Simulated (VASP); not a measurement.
# WBr4F2 (P-4m2) in VASP: single point with PBE

Aim: the single point of WBr4F2 with PBE.

Everything below comes from runs of VASP 6.6.1. Logs are shortened: lines on timing, memory, paths and dates and some standing lists are left out, and cuts for length are marked.

## (1) The cell of the first run

Symmetry: P-4m2, No. 115, tetragonal system. The conventional cell has a = 3.964 Å, b = 3.964 Å, c = 11.199 Å, α = 90.00°, β = 90.00°, γ = 90.00°. W (site symmetry -4m2) has 4 F at 2.19 Å and 4 Br at 2.64 Å within 2.9 Å. Within 3.5 Å of Br (site symmetry 2mm) lie 2 W at 2.64 Å and 5 F at 2.66 to 2.92 Å. Br (site symmetry -4m2) has 4 Br at 2.80 Å within 3.7 Å. Within 3.7 Å of Br (site symmetry -4m2) lie 4 Br at 2.80 Å. F (site symmetry 2mm) has 2 W at 2.19 Å and 5 Br at 2.66 to 2.92 Å within 3.0 Å.

The cell was generated, and may not be a known phase.

## (2) Single point, PBE

File INCAR:

```
SYSTEM = WBr4F2
  PREC = Accurate
  ENCUT = 600
  EDIFF = 1E-6
  ISMEAR = 0
  SIGMA = 0.15
  LREAL = .FALSE.
  LASPH = .TRUE.
  NELM = 120
  ALGO = Normal
  ISIF = 2
  LWAVE = .FALSE.
  LCHARG = .TRUE.
  GGA = PE
  LELF = .TRUE.
  LVHAR = .TRUE.
  NBANDS = 37
  GGA_COMPAT = .FALSE.
```

File KPOINTS:

```
Automatic mesh
0
G
  3 3 1
  0 0 0
```

File POSCAR:

```
WBr4F2
1.0
    3.9640073783      0.0000000000      0.0000000000
    0.0000000000      3.9640073783      0.0000000000
    0.0000000000      0.0000000000     11.1990747074
W Br F
1 4 2
Direct
    0.5000000000      0.5000000000      0.5000000000
    0.5000000000      0.0000000000      0.3448713326
    0.0000000000      0.5000000000      0.6551286674
    0.5000000000      0.5000000000      0.0000000000
    0.0000000000      0.0000000000      0.0000000000
    0.5000000000      0.0000000000      0.5823925016
    0.0000000000      0.5000000000      0.4176074984
```

Potentials or basis: VASP PAW PBE potentials, release 64 (W_sv, Br, F).

Launch:

```console
> cat potpaw_PBE.64/W_sv/POTCAR potpaw_PBE.64/Br/POTCAR potpaw_PBE.64/F/POTCAR > POTCAR
> mpirun -np 1 vasp_std > vasp.out
```

OUTCAR:

```text
SYSTEM = WBr4F2
   PREC = Accurate
   ENCUT = 600
   EDIFF = 1E-6
   ISMEAR = 0
   LREAL = .FALSE.
   LASPH = .TRUE.
   NELM = 120
   ISIF = 2
   GGA = PE

 ion  position               nearest neighbor table
   1  0.500  0.500  0.500-   6 2.19   7 2.19   6 2.19   7 2.19   2 2.64   2 2.64   3 2.64   3 2.64

   2  0.500  0.000  0.345-   1 2.64   1 2.64
   3  0.000  0.500  0.655-   1 2.64   1 2.64
   4  0.500  0.500  0.000-
   5  0.000  0.000  0.000-
   6  0.500  0.000  0.582-   1 2.19   1 2.19
   7  0.000  0.500  0.418-   1 2.19   1 2.19

  LATTYP: Found a simple tetragonal cell.
 ALAT       =     3.9640073783
 C/A-ratio  =     2.8251901772

  Lattice vectors:

 A1 = (   3.9640073783,   0.0000000000,   0.0000000000)
 A2 = (   0.0000000000,   3.9640073783,   0.0000000000)
 A3 = (   0.0000000000,   0.0000000000,  11.1990747074)

Analysis of symmetry for initial positions (statically):
=====================================================================
 Subroutine PRICEL returns:
 Original cell was already a primitive cell.

 Routine SETGRP: Setting up the symmetry group for a
 simple tetragonal supercell.

 Subroutine GETGRP returns: Found  8 space group operations
 (whereof  8 operations were pure point group operations)
 out of a pool of 16 trial point group operations.

The static configuration has the point symmetry D_2d.

Analysis of symmetry for dynamics (positions and initial velocities):
=====================================================================
 Subroutine PRICEL returns:
 Original cell was already a primitive cell.

 Routine SETGRP: Setting up the symmetry group for a
 simple tetragonal supercell.

 Subroutine GETGRP returns: Found  8 space group operations
 (whereof  8 operations were pure point group operations)
 out of a pool of 16 trial point group operations.

The dynamic configuration has the point symmetry D_2d.

 Subroutine INISYM returns: Found  8 space group operations
 (whereof  8 operations are pure point group operations),
 and found     1 'primitive' translations

----------------------------------------------------------------------------------------

                                     Primitive cell

  volume of cell :     175.9750

  direct lattice vectors                    reciprocal lattice vectors
     3.964007378  0.000000000  0.000000000     0.252269964  0.000000000  0.000000000
     0.000000000  3.964007378  0.000000000     0.000000000  0.252269964  0.000000000
     0.000000000  0.000000000 11.199074707     0.000000000  0.000000000  0.089293091

  length of vectors
     3.964007378  3.964007378 11.199074707     0.252269964  0.252269964  0.089293091

  position of ions in fractional coordinates (direct lattice)
     0.500000000  0.500000000  0.500000000
     0.500000000  0.000000000  0.344871333
     0.000000000  0.500000000  0.655128667
     0.500000000  0.500000000  0.000000000
     0.000000000  0.000000000  0.000000000
     0.500000000  0.000000000  0.582392502
     0.000000000  0.500000000  0.417607498

  ion indices of the primitive-cell ions
   primitive index   ion index
                 1           1
                 2           2
                 3           3
                 4           4
                 5           5
                 6           6
                 7           7

----------------------------------------------------------------------------------------

 KPOINTS: Automatic mesh

Automatic generation of k-mesh.
 Grid dimensions read from file:
 generate k-points for:    3    3    1

 Generating k-lattice:

  Cartesian coordinates                     Fractional coordinates (reciprocal lattice)
     0.084089988  0.000000000  0.000000000     0.333333333  0.000000000  0.000000000
     0.000000000  0.084089988  0.000000000     0.000000000  0.333333333  0.000000000
     0.000000000  0.000000000  0.089293091     0.000000000  0.000000000  1.000000000

  Length of vectors
     0.084089988  0.084089988  0.089293091

  Shift w.r.t. Gamma in fractional coordinates (k-lattice)
     0.000000000  0.000000000  0.000000000

 Subroutine IBZKPT returns following result:
 ===========================================

 Found      3 irreducible k-points:

 Following reciprocal coordinates:
            Coordinates               Weight
  0.000000  0.000000  0.000000      1.000000
  0.333333  0.000000  0.000000      4.000000
  0.333333  0.333333  0.000000      4.000000
   k-points           NKPTS =      3   k-points in BZ     NKDIM =      3   number of bands    NBANDS=     37
   number of dos      NEDOS =    301   number of ions     NIONS =      7
   total plane-waves  NPLWV =  92160
   dimension x,y,z NGX =    32 NGY =   32 NGZ =   90
   dimension x,y,z NGXF=    64 NGYF=   64 NGZF=  180
   ions per type =               1   4   2
   NGX,Y,Z   is equivalent  to a cutoff of  13.42, 13.42, 13.36 a.u.
   NGXF,Y,Z  is equivalent  to a cutoff of  26.84, 26.84, 26.72 a.u.
 SYSTEM =  WBr4F2
   PREC   = accura    normal or accurate (medium, high low for compatibility)
   ISTART =      0    job   : 0-new  1-cont  2-samecut
   ICHARG =      2    charge: 1-file 2-atom 10-const
   ISPIN  =      1    spin polarized calculation?
   LNONCOLLINEAR =      F non collinear calculations
   LSORBIT =      F    spin-orbit coupling
   LASPH  =      T    aspherical Exc in radial PAW
   ENCUT  =  600.0 eV  44.10 Ry    6.64 a.u.   7.92  7.92 22.37*2*pi/ulx,y,z
   NELM   =    120;   NELMIN=  2; NELMDL= -5     # of ELM steps
   EDIFF  = 0.1E-05   stopping-criterion for ELM
   LREAL  =      F    real-space projection
   EDIFFG = 0.1E-04   stopping-criterion for IOM
   NSW    =      0    number of steps for IOM
   IBRION =     -1    ionic relax: 0-MD 1-quasi-New 2-CG
   NFREE  =      0    steps in history (QN), initial steepest desc. (CG)
   ISIF   =      2    stress and relaxation
   ISYM   =      2    0-nonsym 1-usesym 2-fastsym
   POTIM  = 0.5000    time-step for ionic-motion
   TEBEG  =    0.0;   TEEND  =   0.0 temperature during run
   PSTRESS=    0.0 pullay stress
   NELECT =      56.0000    total number of electrons
   NUPDOWN=      -1.0000    fix difference up-down
   EMIN   =  10.00;   EMAX   =-10.00  energy-range for DOS
   EFERMI =   0.00;   METHOD = LEGACY
   ISMEAR =     0;   SIGMA  =   0.15  broadening in eV -4-tet -1-fermi 0-gaus
   EFERMI_NEDOS =   21; number of points for ismear=-14 and -15
   IALGO  =     38    algorithm
   IMIX   =      4    mixing-type and parameters
     AMIX     =   0.40;   BMIX     =  1.00
     AMIX_MAG =   1.60;   BMIX_MAG =  1.00
  volume/ion in A,a.u.               =      25.14       169.65
  Fermi-wavevector in a.u.,A,eV,Ry     =   1.117688  2.112124 16.996750  1.249226
  Thomas-Fermi vector in A             =   2.254313
   LORBIT       =      0    0 simple, 1 ext, 2 COOP (PROOUT), +10 PAW based schemes
   GGA     = PE    functional components
   LHFCALC =     F    Hartree Fock is set to
   AEXX    =    0.0000 exact exchange contribution
   IVDW    =     0    specifies the selected vdW correction
   LEPSILON=     F    determine dielectric tensor
   LRPA    =     F    only Hartree local field effects (RPA)
 non-spin polarized calculation
 Gauss-broadening in eV      SIGMA  =   0.15
  energy-cutoff  :      600.00
  volume of cell :      175.98
 maximum number of plane-waves:      5895
 NGX is ok and might be reduce to    32

 number of electron      55.9999988 magnetization

 Free energy of the ion-electron system (eV)
  ---------------------------------------------------
  ext. energy  EPLUGINS =         0.00000000
  ---------------------------------------------------
  free energy    TOTEN  =       -27.70637675 eV

  energy without entropy =      -27.57285185  energy(sigma->0) =      -27.63961430

 E-fermi :   1.7004     XC(G=0):  -8.3849

 val. band max:        1.5659701192   @ k =   0.3333   0.0000   0.0000
 cond. band min:       1.7380633160   @ k =   0.3333   0.3333   0.0000
 fundamental gap:      0.1720931968
 Fermi energy:         1.7003540762

 k-point     1 :       0.0000    0.0000    0.0000
  band No.  band energies     occupation
      1     -74.2167      2.00000
      2     -38.4155      2.00000
      3     -38.4155      2.00000
      4     -38.0705      2.00000
      5     -22.6658      2.00000
      6     -22.4987      2.00000
      7     -14.6153      2.00000
      8     -13.8404      2.00000
      9     -13.8234      2.00000
     10     -11.2563      2.00000
     11      -5.5548      2.00000
     12      -5.5548      2.00000
     13      -5.1936      2.00000
     14      -4.5776      2.00000
     15      -4.1051      2.00000
     16      -4.1051      2.00000
     17      -2.7540      2.00000
     18      -2.7540      2.00000
     19      -2.1998      2.00000
     20      -1.5280      2.00000
     21      -1.5280      2.00000
     22      -1.5026      2.00000
     23      -1.1889      2.00000
     24      -0.2459      2.00000
     25      -0.2459      2.00000
     26       0.8254      2.00000
     27       1.1372      2.00000
     28       1.5014      1.93929
     29       2.8181      0.00000
     30       2.8181      0.00000
     31       3.7941      0.00000
     32       4.1548      0.00000
     33       4.1548      0.00000
     34       5.4463      0.00000
     35       7.0619      0.00000
     36       7.7706      0.00000
     37       8.1800      0.00000

 k-point     2 :       0.3333    0.0000    0.0000
  band No.  band energies     occupation
      1     -74.2164      2.00000
      2     -38.4450      2.00000
      3     -38.4145      2.00000
      4     -38.0661      2.00000
      5     -22.5838      2.00000
      6     -22.4473      2.00000
      7     -13.9460      2.00000
      8     -13.8123      2.00000
      9     -13.7907      2.00000
     10     -12.3058      2.00000
     11      -5.7206      2.00000
     12      -5.4307      2.00000
     13      -5.0495      2.00000
     14      -4.2674      2.00000
     15      -4.0093      2.00000
     16      -3.7999      2.00000
     17      -2.7515      2.00000
     18      -2.1335      2.00000
     19      -1.8360      2.00000
     20      -1.8350      2.00000
     21      -1.7130      2.00000
     22      -1.3230      2.00000
     23      -1.2211      2.00000
     24      -0.9725      2.00000
     25      -0.6969      2.00000
     26       0.2444      2.00000
     27       0.6725      2.00000
     28       0.6887      2.00000
     29       1.5660      1.79484
     30       1.7396      0.71155
     31       2.9780      0.00000
     32       4.1353      0.00000
     33       4.1432      0.00000
     34       6.9677      0.00000
     35       7.9876      0.00000
     36       8.4405      0.00000
     37       9.5634      0.00000

 k-point     3 :       0.3333    0.3333    0.0000
  band No.  band energies     occupation
      1     -74.2162      2.00000
      2     -38.4440      2.00000
      3     -38.4439      2.00000
      4     -38.0616      2.00000
      5     -22.4713      2.00000
      6     -22.4319      2.00000
      7     -13.7406      2.00000
      8     -13.7075      2.00000
      9     -13.4528      2.00000
     10     -12.5889      2.00000
     11      -6.1360      2.00000
     12      -5.6295      2.00000
     13      -4.9463      2.00000
     14      -4.4299      2.00000
     15      -4.2376      2.00000
     16      -3.9923      2.00000
     17      -3.6999      2.00000
     18      -2.8910      2.00000
     19      -2.6264      2.00000
     20      -2.5073      2.00000
     21      -1.5369      2.00000
     22      -1.4417      2.00000
     23      -0.8736      2.00000
     24      -0.7540      2.00000
     25      -0.6351      2.00000
     26       0.0082      2.00000
     27       1.7381      0.72220
     28       1.7437      0.68285
     29       1.8729      0.10374
     30       2.5514      0.00000
     31       3.5071      0.00000
     32       3.5894      0.00000
     33       4.3255      0.00000
     34       7.6434      0.00000
     35       8.3715      0.00000
     36       8.6984      0.00000
     37       8.9950      0.00000

------------------------ aborting loop because EDIFF is reached ----------------------------------------

  FORCE on cell =-STRESS in cart. coord.  units (eV):
  Direction    XX          YY          ZZ          XY          YZ          ZX
  --------------------------------------------------------------------------------------
  -------------------------------------------------------------------------------------
  Total        0.0640041      0.0640041      0.2550790      0.0000000      0.0000000      0.0000000
  in kB        0.5827295      0.5827295      2.3223850      0.0000000      0.0000000      0.0000000
  external PRESSURE =       1.1626147 kB  Pullay stress =       0.0000000 kB

 VOLUME and BASIS-vectors are now :
 -----------------------------------------------------------------------------
  energy-cutoff  :      600.00
  volume of cell :      175.98
      direct lattice vectors                 reciprocal lattice vectors
     3.964007378  0.000000000  0.000000000     0.252269964  0.000000000  0.000000000
     0.000000000  3.964007378  0.000000000     0.000000000  0.252269964  0.000000000
     0.000000000  0.000000000 11.199074707     0.000000000  0.000000000  0.089293091

 POSITION                                       TOTAL-FORCE (eV/Angst)
 -----------------------------------------------------------------------------------
      1.98200      1.98200      5.59954         0.000000      0.000000      0.000000
      1.98200      0.00000      3.86224         0.000000      0.000000     -0.019006
      0.00000      1.98200      7.33683         0.000000      0.000000      0.019006
      1.98200      1.98200      0.00000         0.000000     -0.000000      0.000000
      0.00000      0.00000      0.00000         0.000000      0.000000      0.000000
      1.98200      0.00000      6.52226        -0.000000      0.000000      0.054015
      0.00000      1.98200      4.67682         0.000000      0.000000     -0.054015
 -----------------------------------------------------------------------------------
    total drift:                                0.000000      0.000000      0.000000

  FREE ENERGIE OF THE ION-ELECTRON SYSTEM (eV)
  ---------------------------------------------------
  free  energy   TOTEN  =       -27.7063767487 eV

  energy  without entropy=      -27.5728518548  energy(sigma->0) =      -27.63961430
```

Run time: 54 s. Hardware: 1 thread of Intel Xeon 8481C, shared host; peak memory 0.29 GiB.

What came out:

```yaml
Free_energy: -27.7064 eV
Pressure: 0.1 GPa
Largest_force: 0.054 eV/Å
Band_gap_on_the_k_mesh: zero (bands 28 and 29 overlap by 0.18 eV)
```

Forces in eV/Å, atoms in the order of the input:
```
W    0.000  0.000  0.000
Br   0.000  0.000 -0.019
Br   0.000  0.000  0.019
Br   0.000  0.000  0.000
Br   0.000  0.000  0.000
F    0.000  0.000  0.054
F    0.000  0.000 -0.054
```

Stress tensor (GPa, compression positive):
```
0.06 0.00 0.00
0.00 0.06 0.00
0.00 0.00 0.23
```

Levels at points of the mesh, in eV from the Fermi level:
| k point | band 26 | band 27 | band 28 | band 29 | band 30 | band 31 |
| --- | --- | --- | --- | --- | --- | --- |
| (0.00, 0.00, 0.00) | -0.87 | -0.56 | -0.20 | 1.12 | 1.12 | 2.09 |

Caveat: the k points lie up to 0.56 Å⁻¹ apart; spin-orbit coupling is left out, which moves the levels of the heavy elements; this functional lacks dispersion, which binds layers or chains, so the pressure and a relaxed spacing across them are unreliable.

The gap in the log of VASP goes by the Fermi energy; the results here count the filled bands.